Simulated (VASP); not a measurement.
K2AlH2OF5, 22 atoms in the cell. The structure is monoclinic, space group P2_1/m (No. 11). Conventional cell: a = 6.133 Å, b = 7.475 Å, c = 6.142 Å, α = 90.00°, β = 97.17°, γ = 90.00°. K (site symmetry m) has 10 F at 2.69 to 3.23 Å and 2 O at 2.82 to 3.33 Å and 6 H at 3.13 to 3.82 Å and 4 Al at 3.58 to 3.66 Å and 5 K at 3.84 to 4.12 Å within 4.2 Å. Within 4.2 Å of K (site symmetry m) lie 10 F at 2.69 to 3.23 Å and 2 O at 2.82 to 3.33 Å and 6 H at 3.15 to 3.83 Å and 4 Al at 3.58 to 3.66 Å and 5 K at 3.84 to 4.12 Å. Within 2.4 Å of Al (site symmetry -1) lie 6 F at 1.77 to 1.87 Å. H (site symmetry 1) has 1 O at 0.76 Å within 1.0 Å. Within 1.0 Å of O (site symmetry m) lie 2 H at 0.76 Å. Within 2.6 Å of F (site symmetry m) lie 2 Al at 1.87 Å and 8 F at 2.57 to 2.59 Å. F (site symmetry 1) has 1 Al at 1.77 Å within 2.4 Å. F (site symmetry 1) has 1 Al at 1.78 Å and 1 H at 1.99 Å within 2.4 Å. 

* Program: VASP 6.6.1
* Task: electric field gradients
* Functional: PBE
* Potentials or basis: VASP PAW PBE potentials, release 64 (K_sv, Al, H, O, F)
* Cutoff: 520 eV
* k mesh: 4 × 3 × 4
* Occupations: fermi-dirac, width 0.02 eV
* Spin: no spin polarisation
* Dipole correction: no
* Further INCAR settings: LREAL = Auto; ALGO = Fast; EDIFF = 1e-08; NBANDS = 81

Potentials or basis: VASP PAW PBE potentials, release 64 (K_sv, Al, H, O, F).

Command:

```console
$ cat potpaw_PBE.64/K_sv/POTCAR potpaw_PBE.64/Al/POTCAR potpaw_PBE.64/H/POTCAR potpaw_PBE.64/O/POTCAR potpaw_PBE.64/F/POTCAR > POTCAR
$ mpirun -np 1 vasp_std > vasp.out
```

Hardware: 1 thread of Intel(R) Xeon(R) 6975P-C (Granite Rapids) (shared host).

Estimate the wall time of this run.

Wall time 12 min on 1 thread of Intel(R) Xeon(R) 6975P-C (Granite Rapids) (shared host), peak memory 0.52 GiB. Counts: scf iterations 30, k points 20.
